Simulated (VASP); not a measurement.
# W3Au (Pm-3m) in VASP: further runs

The runs below take W3Au through single point, relaxation of cell and atoms, with PBE.

Everything below comes from runs of VASP 6.6.1. Logs are shortened: lines on timing, memory, paths and dates and some standing lists are left out, and cuts for length are marked.

## Step 1: The cell of the first run

It takes space group Pm-3m (No. 221, cubic). The conventional cell has a = 4.020 Å, b = 4.020 Å, c = 4.020 Å, α = 90.00°, β = 90.00°, γ = 90.00°. Within 3.7 Å of W (site symmetry 4/mmm) lie 8 W at 2.84 Å and 4 Au at 2.84 Å. Within 3.7 Å of Au (site symmetry m-3m) lie 12 W at 2.84 Å.

## Step 2: Single point, PBE

INCAR

```
SYSTEM = W3Au
PREC = Accurate
ENCUT = 500
EDIFF = 1E-6
ISMEAR = 0
SIGMA = 0.1
LREAL = .False.
LASPH = .True.
NELM = 120
ALGO = Normal
ISIF = 2
LWAVE = .False.
LCHARG = .False.
GGA = PE
NBANDS = 34
GGA_COMPAT = .False.
```

KPOINTS

```
regular mesh
0
Gamma
  4 4 4
  0 0 0
```

POSCAR

```
W3Au
1.0
    4.0197433429      0.0000000000      0.0000000000
    0.0000000000      4.0197433429      0.0000000000
    0.0000000000      0.0000000000      4.0197433429
W Au
3 1
Direct
    0.0000000000      0.5000000000      0.5000000000
    0.5000000000      0.0000000000      0.5000000000
    0.5000000000      0.5000000000      0.0000000000
    0.0000000000      0.0000000000      0.0000000000
```

Potentials or basis: VASP PAW PBE potentials, release 64 (W_sv, Au).

The run is started by

```bash
cat potpaw_PBE.64/W_sv/POTCAR potpaw_PBE.64/Au/POTCAR > POTCAR
mpirun -np 1 vasp_std > vasp.out
```

OUTCAR:

```text
SYSTEM = W3Au
   PREC = Accurate
   ENCUT = 500
   EDIFF = 1E-6
   ISMEAR = 0
   LREAL = .False.
   LASPH = .True.
   NELM = 120
   ISIF = 2
   GGA = PE

 ion  position               nearest neighbor table
   1  0.000  0.500  0.500-   2 2.84   3 2.84   4 2.84   3 2.84   4 2.84   2 2.84   4 2.84   4 2.84
                             2 2.84   3 2.84   3 2.84   2 2.84
   2  0.500  0.000  0.500-   1 2.84   3 2.84   4 2.84   3 2.84   4 2.84   1 2.84   3 2.84   3 2.84
                             1 2.84   4 2.84   4 2.84   1 2.84
   3  0.500  0.500  0.000-   1 2.84   2 2.84   4 2.84   1 2.84   2 2.84   2 2.84   4 2.84   2 2.84
                             1 2.84   4 2.84   1 2.84   4 2.84
   4  0.000  0.000  0.000-   1 2.84   2 2.84   3 2.84   1 2.84   2 2.84   1 2.84   3 2.84   1 2.84
                             2 2.84   3 2.84   2 2.84   3 2.84

  LATTYP: Found a simple cubic cell.
 ALAT       =     4.0197433429

  Lattice vectors:

 A1 = (   4.0197433429,   0.0000000000,   0.0000000000)
 A2 = (   0.0000000000,   4.0197433429,   0.0000000000)
 A3 = (   0.0000000000,   0.0000000000,   4.0197433429)

Analysis of symmetry for initial positions (statically):
=====================================================================
 Subroutine PRICEL returns:
 Original cell was already a primitive cell.

 Routine SETGRP: Setting up the symmetry group for a
 simple cubic supercell.

 Subroutine GETGRP returns: Found 48 space group operations
 (whereof 48 operations were pure point group operations)
 out of a pool of 48 trial point group operations.

The static configuration has the point symmetry O_h .

Analysis of symmetry for dynamics (positions and initial velocities):
=====================================================================
 Subroutine PRICEL returns:
 Original cell was already a primitive cell.

 Routine SETGRP: Setting up the symmetry group for a
 simple cubic supercell.

 Subroutine GETGRP returns: Found 48 space group operations
 (whereof 48 operations were pure point group operations)
 out of a pool of 48 trial point group operations.

The dynamic configuration has the point symmetry O_h .

 Subroutine INISYM returns: Found 48 space group operations
 (whereof 48 operations are pure point group operations),
 and found     1 'primitive' translations

----------------------------------------------------------------------------------------

                                     Primitive cell

  volume of cell :      64.9524

  direct lattice vectors                    reciprocal lattice vectors
     4.019743343  0.000000000  0.000000000     0.248772102  0.000000000  0.000000000
     0.000000000  4.019743343  0.000000000     0.000000000  0.248772102  0.000000000
     0.000000000  0.000000000  4.019743343     0.000000000  0.000000000  0.248772102

  length of vectors
     4.019743343  4.019743343  4.019743343     0.248772102  0.248772102  0.248772102

  position of ions in fractional coordinates (direct lattice)
     0.000000000  0.500000000  0.500000000
     0.500000000  0.000000000  0.500000000
     0.500000000  0.500000000  0.000000000
     0.000000000  0.000000000  0.000000000

  ion indices of the primitive-cell ions
   primitive index   ion index
                 1           1
                 2           2
                 3           3
                 4           4

----------------------------------------------------------------------------------------

 KPOINTS: regular mesh

Automatic generation of k-mesh.
 Grid dimensions read from file:
 generate k-points for:    4    4    4

 Generating k-lattice:

  Cartesian coordinates                     Fractional coordinates (reciprocal lattice)
     0.062193025  0.000000000  0.000000000     0.250000000  0.000000000  0.000000000
     0.000000000  0.062193025  0.000000000     0.000000000  0.250000000  0.000000000
     0.000000000  0.000000000  0.062193025     0.000000000  0.000000000  0.250000000

  Length of vectors
     0.062193025  0.062193025  0.062193025

  Shift w.r.t. Gamma in fractional coordinates (k-lattice)
     0.000000000  0.000000000  0.000000000

 Subroutine IBZKPT returns following result:
 ===========================================

 Found     10 irreducible k-points:

 Following reciprocal coordinates:
            Coordinates               Weight
  0.000000  0.000000  0.000000      1.000000
  0.250000  0.000000  0.000000      6.000000
  0.500000  0.000000  0.000000      3.000000
  0.250000  0.250000  0.000000     12.000000
  0.500000  0.250000  0.000000     12.000000
  0.500000  0.500000  0.000000      3.000000
  0.250000  0.250000  0.250000      8.000000
  0.500000  0.250000  0.250000     12.000000
  0.500000  0.500000  0.250000      6.000000
  0.500000  0.500000  0.500000      1.000000
   k-points           NKPTS =     10   k-points in BZ     NKDIM =     10   number of bands    NBANDS=     34
   number of dos      NEDOS =    301   number of ions     NIONS =      4
[... 28 lines left out ...]
   NUPDOWN=      -1.0000    fix difference up-down
   EMIN   =  10.00;   EMAX   =-10.00  energy-range for DOS
   EFERMI =   0.00;   METHOD = LEGACY
   ISMEAR =     0;   SIGMA  =   0.10  broadening in eV -4-tet -1-fermi 0-gaus
   EFERMI_NEDOS =   21; number of points for ismear=-14 and -15
   IALGO  =     38    algorithm
   IMIX   =      4    mixing-type and parameters
     AMIX     =   0.40;   BMIX     =  1.00
     AMIX_MAG =   1.60;   BMIX_MAG =  1.00
  volume/ion in A,a.u.               =      16.24       109.58
  Fermi-wavevector in a.u.,A,eV,Ry     =   1.529802  2.890906 31.841621  2.340293
  Thomas-Fermi vector in A             =   2.637372
   LORBIT       =      0    0 simple, 1 ext, 2 COOP (PROOUT), +10 PAW based schemes
   GGA     = PE    functional components
   LHFCALC =     F    Hartree Fock is set to
   AEXX    =    0.0000 exact exchange contribution
   IVDW    =     0    specifies the selected vdW correction
   LEPSILON=     F    determine dielectric tensor
   LRPA    =     F    only Hartree local field effects (RPA)
 non-spin polarized calculation
 Gauss-broadening in eV      SIGMA  =   0.10
  energy-cutoff  :      500.00
  volume of cell :       64.95
 maximum number of plane-waves:      1671
 NGX is ok and might be reduce to    30

 number of electron      52.9999989 magnetization

 Free energy of the ion-electron system (eV)
  ---------------------------------------------------
  ext. energy  EPLUGINS =         0.00000000
  ---------------------------------------------------
  free energy    TOTEN  =       -40.90226416 eV

  energy without entropy =      -40.89613331  energy(sigma->0) =      -40.89919873

 E-fermi :  10.9153     XC(G=0): -13.4002

 val. band max:       10.8835482937   @ k =   0.5000   0.5000   0.0000
 cond. band min:      11.0434866054   @ k =   0.5000   0.0000   0.0000
 fundamental gap:      0.1599383117
 Fermi energy:        10.9153379851

 k-point     1 :       0.0000    0.0000    0.0000
  band No.  band energies     occupation
      1     -63.1037      2.00000
      2     -62.9936      2.00000
      3     -62.9936      2.00000
      4     -27.6420      2.00000
      5     -27.6420      2.00000
      6     -27.6420      2.00000
[... 26 lines left out ...]
     33      15.6027      0.00000
     34      16.4591      0.00000

 k-point     2 :       0.2500    0.0000    0.0000
  band No.  band energies     occupation
      1     -63.0896      2.00000
      2     -63.0076      2.00000
      3     -62.9935      2.00000
      4     -27.5812      2.00000
      5     -27.5812      2.00000
      6     -27.5454      2.00000
[... 26 lines left out ...]
     33      14.6100      0.00000
     34      16.4638      0.00000

 k-point     3 :       0.5000    0.0000    0.0000
  band No.  band energies     occupation
      1     -63.0669      2.00000
      2     -63.0303      2.00000
      3     -62.9934      2.00000
      4     -27.4967      2.00000
      5     -27.4967      2.00000
      6     -27.3630      2.00000
[... 26 lines left out ...]
     33      14.3546      0.00000
     34      16.4684      0.00000
[... 186 lines left out ...]
 k-point     9 :       0.5000    0.5000    0.2500
  band No.  band energies     occupation
      1     -63.0300      2.00000
      2     -63.0299      2.00000
      3     -63.0299      2.00000
      4     -27.7121      2.00000
      5     -27.6255      2.00000
      6     -27.5226      2.00000
[... 26 lines left out ...]
     33      14.3024      0.00000
     34      14.5160      0.00000

 k-point    10 :       0.5000    0.5000    0.5000
  band No.  band energies     occupation
      1     -63.0299      2.00000
      2     -63.0299      2.00000
      3     -63.0299      2.00000
      4     -27.8365      2.00000
      5     -27.6212      2.00000
      6     -27.6212      2.00000
[... 26 lines left out ...]
     33      13.7904      0.00000
     34      15.6916      0.00000

------------------------ aborting loop because EDIFF is reached ----------------------------------------

  FORCE on cell =-STRESS in cart. coord.  units (eV):
  Direction    XX          YY          ZZ          XY          YZ          ZX
  --------------------------------------------------------------------------------------
  -------------------------------------------------------------------------------------
  Total       -0.1542121     -0.1542121     -0.1542121      0.0000000     -0.0000000     -0.0000000
  in kB       -3.8039426     -3.8039426     -3.8039426      0.0000000     -0.0000000     -0.0000000
  external PRESSURE =      -3.8039426 kB  Pullay stress =       0.0000000 kB

 VOLUME and BASIS-vectors are now :
 -----------------------------------------------------------------------------
  energy-cutoff  :      500.00
  volume of cell :       64.95
      direct lattice vectors                 reciprocal lattice vectors
     4.019743343  0.000000000  0.000000000     0.248772102  0.000000000  0.000000000
     0.000000000  4.019743343  0.000000000     0.000000000  0.248772102  0.000000000
     0.000000000  0.000000000  4.019743343     0.000000000  0.000000000  0.248772102

 POSITION                                       TOTAL-FORCE (eV/Angst)
 -----------------------------------------------------------------------------------
      0.00000      2.00987      2.00987         0.000000      0.000000      0.000000
      2.00987      0.00000      2.00987         0.000000      0.000000      0.000000
      2.00987      2.00987      0.00000         0.000000      0.000000      0.000000
      0.00000      0.00000      0.00000         0.000000      0.000000      0.000000
 -----------------------------------------------------------------------------------
    total drift:                                0.000000      0.000000     -0.000000

  FREE ENERGIE OF THE ION-ELECTRON SYSTEM (eV)
  ---------------------------------------------------
  free  energy   TOTEN  =       -40.9022641581 eV

  energy  without entropy=      -40.8961333059  energy(sigma->0) =      -40.89919873
```

Run time: 20 s. Hardware: 1 thread of Intel Xeon 8481C, shared host; peak memory 0.17 GiB.

What came out:

```yaml
Free_energy: -40.9023 eV
Pressure: -0.4 GPa
Band_gap_on_the_k_mesh: zero (an odd number of electrons rules out a gap without spin polarisation)
```

Caveat: the k points lie up to 0.39 Å⁻¹ apart, too coarse for converged energies and pressures of a metal; spin-orbit coupling is left out, which moves the levels of the heavy elements.

## Step 3: Single point, PBE

This run uses another cell than the first one, of 29.37 Å³/atom.

INCAR

```
PREC = Accurate
ENCUT = 500
EDIFF = 1E-6
ISMEAR = 0
SIGMA = 0.1
LREAL = False
LASPH = True
NELM = 120
ALGO = Normal
ISIF = 2
LWAVE = False
LCHARG = False
GGA = PE
NBANDS = 34
GGA_COMPAT = False
```

KPOINTS

```
regular mesh
0
Gamma
  10 10 10
```

POSCAR

```
W3Au
1.0
    4.8978088747      0.0000000000      0.0000000000
    0.0000000000      4.8978088747      0.0000000000
    0.0000000000      0.0000000000      4.8978088747
W Au
3 1
Direct
    0.5000000000      0.0000000000      0.0000000000
    0.0000000000      0.5000000000      0.0000000000
    0.0000000000      0.0000000000      0.5000000000
    0.0000000000      0.0000000000      0.0000000000
```

Potentials or basis: VASP PAW PBE potentials, release 64 (W_sv, Au).

The run is started by

```bash
cat potpaw_PBE.64/W_sv/POTCAR potpaw_PBE.64/Au/POTCAR > POTCAR
mpirun -np 1 vasp_std > vasp.out
```

Wall time 1.8 min (1 thread of Intel Xeon (Emerald Rapids), shared host); peak memory 0.32 GiB.

The run converged. Its results:

```
Free energy            : -26.4827 eV
Pressure               : 0.0 GPa
Band gap on the k mesh : zero (an odd number of electrons rules out a gap without spin polarisation)
```

Levels at points of the mesh, in eV from the Fermi level:
| k point | band 23 | band 24 | band 25 | band 26 | band 27 | band 28 | band 29 | band 30 |
| --- | --- | --- | --- | --- | --- | --- | --- | --- |
| (0.00, 0.00, 0.00) | -0.11 | -0.11 | 0.69 | 0.69 | 0.69 | 0.78 | 0.78 | 0.78 |
| (0.50, 0.00, 0.00) | -1.21 | -0.68 | -0.14 | -0.14 | 0.03 | 0.14 | 0.26 | 0.39 |
| (0.50, 0.50, 0.00) | -1.03 | -0.76 | -0.57 | -0.57 | -0.56 | 0.09 | 0.16 | 0.27 |
| (0.50, 0.50, 0.50) | -0.94 | -0.94 | -0.94 | -0.50 | -0.50 | -0.50 | 0.91 | 0.91 |

Caveat: spin-orbit coupling is left out, which moves the levels of the heavy elements.

## Step 4: Relaxation of cell and atoms, PBE

This run uses another cell than the first one, of 20.99 Å³/atom.

INCAR

```
PREC     = Accurate       # precision mode
ENCUT    = 500            # plane-wave cutoff, eV
EDIFF    = 1E-7           # SCF threshold, eV
ISMEAR   = 0              # smearing method
SIGMA    = 0.1            # smearing width, eV
LREAL    = False          # projectors in reciprocal space
LASPH    = True           # aspherical terms in the spheres
NELM     = 120            # most SCF steps
ALGO     = Normal         # electronic algorithm
ISIF     = 3              # what is computed and relaxed
LWAVE    = False          # write WAVECAR
LCHARG   = False          # write CHGCAR
GGA      = PE             # functional
IBRION   = 2              # ionic algorithm
NSW      = 90             # ionic steps
EDIFFG   = -0.04          # ionic threshold
GGA_COMPAT= False        
NELMIN   = 4
```

KPOINTS

```
Automatic mesh
0
Gamma
  4 4 4
```

POSCAR

```
W3Au
1.0
    4.3786482456      0.0000000000      0.0000000000
    0.0000000000      4.3786482456      0.0000000000
    0.0000000000      0.0000000000      4.3786482456
W Au
3 1
Direct
    0.5000000000      0.0000000000      0.0000000000
    0.0000000000      0.5000000000      0.0000000000
    0.0000000000      0.0000000000      0.5000000000
    0.0000000000      0.0000000000      0.0000000000
```

The run is started by

```bash
cat potpaw_PBE.64/W_sv/POTCAR potpaw_PBE.64/Au/POTCAR > POTCAR
mpirun -np 1 vasp_std > vasp.out
```

Wall time 5 min (1 thread of Intel Xeon 8481C, shared host); peak memory 0.2 GiB.

It converged, with:

* Free energy: -26.5364 eV
* Relaxed volume: 29.33 Å³/atom
* Relaxed cell: a = 4.896 Å, b = 4.896 Å, c = 4.896 Å, α = 90.00°, β = 90.00°, γ = 90.00°
* Space group after relaxing (to 0.1 Å): Pm-3m (No. 221)
* Pressure after relaxing: 0.0 GPa
* Band gap on the k mesh: zero (an odd number of electrons rules out a gap without spin polarisation)

Final structure:
```
W Au
1.0
     4.89556    0.00000    0.00000
     0.00000    4.89556    0.00000
     0.00000    0.00000    4.89556
W Au
3 1
Direct
  0.50000 0.00000 0.00000
  0.00000 0.50000 0.00000
  0.00000 0.00000 0.50000
  0.00000 0.00000 0.00000
```

Levels at points of the mesh, in eV from the Fermi level:
| k point | band 22 | band 23 | band 24 | band 25 | band 26 | band 27 | band 28 | band 29 | band 30 | band 31 |
| --- | --- | --- | --- | --- | --- | --- | --- | --- | --- | --- |
| (0.00, 0.00, 0.00) | -0.12 | -0.12 | -0.12 | 0.68 | 0.68 | 0.68 | 0.76 | 0.76 | 0.76 | 1.69 |
| (0.50, 0.00, 0.00) | -1.66 | -1.24 | -0.69 | -0.15 | -0.15 | 0.02 | 0.13 | 0.24 | 0.38 | 0.87 |
| (0.50, 0.50, 0.00) | -1.05 | -1.05 | -0.77 | -0.59 | -0.59 | -0.57 | 0.06 | 0.15 | 0.26 | 0.59 |
| (0.50, 0.50, 0.50) | -1.75 | -0.95 | -0.95 | -0.95 | -0.52 | -0.52 | -0.52 | 0.91 | 0.91 | 1.55 |

Caveat: the volume moved by over 15 % at a fixed basis, so the end points are rough; spin-orbit coupling is left out, which moves the levels of the heavy elements.

## Step 5: Relaxation of cell and atoms, PBE

This run uses another cell than the first one, of 29.31 Å³/atom.

Changes to INCAR since step 4:

```diff
@@ -14,4 +14,4 @@
 IBRION   = 2              # ionic algorithm
-NSW      = 90             # ionic steps
-EDIFFG   = -0.04          # ionic threshold
+NSW      = 100            # ionic steps
+EDIFFG   = -0.01          # ionic threshold
 GGA_COMPAT= False
```

KPOINTS

```
regular mesh
0
Gamma
  10 10 10
```

POSCAR

```
W3Au
1.0
    4.8943420036      0.0000000000      0.0000000000
    0.0000000000      4.8943420036      0.0000000000
    0.0000000000      0.0000000000      4.8943420036
W Au
3 1
Direct
    0.5000000000      0.0000000000      0.0000000000
    0.0000000000      0.5000000000      0.0000000000
    0.0000000000      0.0000000000      0.5000000000
    0.0000000000      0.0000000000      0.0000000000
```

The run is started by

```bash
cat potpaw_PBE.64/W_sv/POTCAR potpaw_PBE.64/Au/POTCAR > POTCAR
mpirun -np 1 vasp_std > vasp.out
```

Wall time 11 min (1 thread of Oxide Virtual Turin-like, shared host); peak memory 0.3 GiB.

The run converged. Its results:

```yaml
Free_energy: -26.4826 eV
Relaxed_volume: 29.39 Å³/atom
Relaxed_cell: a = 4.899 Å, b = 4.899 Å, c = 4.899 Å, α = 90.00°, β = 90.00°, γ = 90.00°
Space_group_after_relaxing_to_0.1_Å: Pm-3m (No. 221)
Energy_gained_by_relaxing: 0.1 meV/atom
Ionic_steps: 3
Pressure_after_relaxing: 0.0 GPa
Band_gap_on_the_k_mesh: zero (an odd number of electrons rules out a gap without spin polarisation)
```

Step by step:
| step | energy change (eV) | largest force (eV/Å) | pressure (GPa) | volume (Å³) |
| --- | --- | --- | --- | --- |
| 1 | 0.0000 | 0.0000 | 0.27 | 117.24 |
| 2 | 0.0005 | 0.0000 | -0.47 | 118.08 |
| 3 | -0.0003 | 0.0000 | 0.00 | 117.54 |

Final structure:
```xyz
4
Lattice="4.8985 0.0000 0.0000 0.0000 4.8985 0.0000 0.0000 0.0000 4.8985" Properties=species:S:1:pos:R:3 pbc="T T T"
W     2.4493    0.0000    0.0000
W     0.0000    2.4493    0.0000
W     0.0000    0.0000    2.4493
Au    0.0000    0.0000    0.0000
```

Levels at points of the mesh, in eV from the Fermi level:
```tsv
k point	band 24	band 25	band 26	band 27	band 28	band 29
(0.00, 0.00, 0.00)	-0.11	0.69	0.69	0.69	0.78	0.78
(0.50, 0.00, 0.00)	-0.68	-0.14	-0.14	0.03	0.14	0.26
(0.50, 0.50, 0.00)	-0.76	-0.57	-0.57	-0.56	0.09	0.16
(0.50, 0.50, 0.50)	-0.94	-0.94	-0.50	-0.50	-0.50	0.91
```

Caveat: spin-orbit coupling is left out, which moves the levels of the heavy elements.

## Step 6: Overview

| task | cell | k mesh | gap on the mesh (eV) | pressure (GPa) | relaxed volume (Å³/atom) |
| --- | --- | --- | --- | --- | --- |
| single point | a = 4.020 Å, 4 atoms, atomic positions A | 4 × 4 × 4 | none | -0.4 | - |
| single point | a = 4.898 Å, 4 atoms, atomic positions B | 10 × 10 × 10 | none | 0.0 | - |
| relaxation of cell and atoms | relaxed from a = 4.379 Å, 4 atoms, atomic positions B | 4 × 4 × 4 | none | 0.0 | 29.33 |
| relaxation of cell and atoms | relaxed from a = 4.894 Å, 4 atoms, atomic positions B | 10 × 10 × 10 | none | 0.0 | 29.39 |

Alike in all rows: level PBE; potentials or basis VASP PAW PBE potentials, release 64 (W_sv, Au); no spin polarisation; cutoff (eV) 500; smearing gaussian 0.1 eV.

Caveats: some runs use coarse meshes; spin-orbit coupling is left out, which moves the levels of the heavy elements; the volume moved by over 15 % at a fixed basis, so the end points are rough (at least some runs).

Total energies depend on the potentials used, so only differences within one code and one set of settings carry meaning.

The gap in the log of VASP goes by the Fermi energy; the results here count the filled bands.